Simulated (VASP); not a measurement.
Runs of VASP 6.6.1 on KI. Symmetry: Fm-3m, No. 225, cubic system. Conventional cell: a = 7.089 Å, b = 7.089 Å, c = 7.089 Å, α = 90.00°, β = 90.00°, γ = 90.00°. Within 4.7 Å of K (site symmetry m-3m) lie 6 I at 3.54 Å. I (site symmetry m-3m) has 6 K at 3.54 Å within 4.7 Å. 

| level | share of exact exchange | screening parameter | gap on the mesh (eV) | pressure (GPa) |
| --- | --- | --- | --- | --- |
| PBE-based screened hybrid with 5 % exact exchange | 0.05 | 0.3 1/Å | 4.09 | 0.5 |
| PBE-based screened hybrid with 30 % exact exchange | 0.3 | 0.1 1/Å | 5.53 | (a) |
| HSE06 | 0.25 | 0.2079 1/Å | (b) | (c) |
| PBE-based screened hybrid with 75 % exact exchange | 0.75 | 0.3 1/Å | 6.35 | -0.1 |

Alike in all rows: task single point; potentials or basis VASP PAW PBE potentials, release 64 (K_sv, I); no spin polarisation; cell as given; k mesh 4 × 4 × 4; cutoff (eV) 520; smearing gaussian 0.01 eV.

Question: Fill in the values left out.

Answer: (a) 0.2; (b) 4.93; (c) 0.3.

Caveats: the PAW data sets were made with another functional, which shifts forces and pressure a little; spin-orbit coupling is left out, which moves the levels of the heavy elements.

A k mesh can miss the band edges, and the runs leave out spin-orbit coupling on I.

Time and hardware: 4 timed runs behind this (inputs of 2 atoms) took 6.1 to 12 min of wall time each, on one MPI rank of Intel Xeon Platinum 8259CL (Skylake/Cascade Lake). Of these: HSE06 single point, 9.6 min. Launch command: `mpirun -np 1 vasp_std > vasp.out`. The hosts were shared, so the times are rough.
